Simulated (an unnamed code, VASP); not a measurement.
## Sc: VASP beside the unnamed code

INCAR

```
ALGO     = Fast           # electronic algorithm
EDIFF    = 1E-7           # SCF threshold, eV
ENCUT    = 520            # plane-wave cutoff, eV
GGA      = PS             # functional
ISIF     = 2              # what is computed and relaxed
ISMEAR   = 0              # smearing method
LASPH    = True           # aspherical terms in the spheres
LCHARG   = False          # write CHGCAR
LREAL    = False          # projectors in reciprocal space
LWAVE    = False          # write WAVECAR
NBANDS   = 12             # bands
NELM     = 100            # most SCF steps
PREC     = Accurate       # precision mode
SIGMA    = 0.15           # smearing width, eV
```

KPOINTS

```
k-points
0
Gamma
  18 18 18
```

File POSCAR:

```
Sc
1.0
    0.0000000000      2.5683896000      2.2705000000
    2.5683896000      0.0000000000      2.2705000000
    2.5683896000      2.5683896000      0.0000000000
Sc
1
Direct
    0.0000000000      0.0000000000      0.0000000000
```

Input for the unnamed code:

```yaml
crystal:
  lattice:
    - [0.0, 2.5683896, 2.2705]
    - [2.5683896, 0.0, 2.2705]
    - [2.5683896, 2.5683896, 0.0]
  atoms:
    - { symbol: Sc, position: [0.0, 0.0, 0.0] }
basis:
  ecutwfc: 420
kpoints:
  mp_grid: { grid: [18, 18, 18] }
hamiltonian:
  xc: pbesol
scf:
  occupations: { method: gaussian, width: 0.15 }
output:
  forces: true
  stress: true
  eigenvalues: true
```

Change from the starting cell: strain +0.1312 x Voigt [1, 1, 0, 0, 0, 0], atoms carried along.

Alike in both runs: task single point; functional PBEsol; k mesh 18 × 18 × 18; occupations gaussian, width 0.15 eV; no spin polarisation.

|  | VASP | unnamed code |
| --- | --- | --- |
| version | VASP 6.6.1 | unnamed code |
| potentials or method | VASP PAW PBE potentials, release 64 (Sc_sv) | scalar-relativistic, plane waves, PAW |
| plane-wave cutoff (eV) | 520 | 420 |
| valence electrons in the cell | 11 | 11 |

```tsv
	VASP	unnamed code	unnamed code less VASP
gap on the k mesh at the Fermi level (eV)	none	none	-
pressure (GPa)	-8.7	-8.7	+0.01
traceless stress, the component that is largest in VASP (GPa)	1.25	1.25	-0.003
```

VASP's potentials were made for PBE, not for PBEsol. A gap of «none» marks a metal or a gap that the smearing closes.

Time and hardware:

|  | VASP | unnamed code |
| --- | --- | --- |
| wall time | not given | 5.4 s |
| run on | 1 core | 1 thread |
| processor | Intel Xeon 6975P-C (Granite Rapids) | Arm Neoverse V2 |
| launch command | `mpirun -np 1 vasp_std > vasp.out` | `dft run input.yaml --threads 1 --pin off --max-ram 2560MiB --backend cpu --events-out ev --progress --plain --runs-dir out` |

Each time is that of a single run on a host shared with other jobs, which can slow it. A run may also have computed things that aren't shown. The unnamed code was a development build. These times show the scale of the cost.
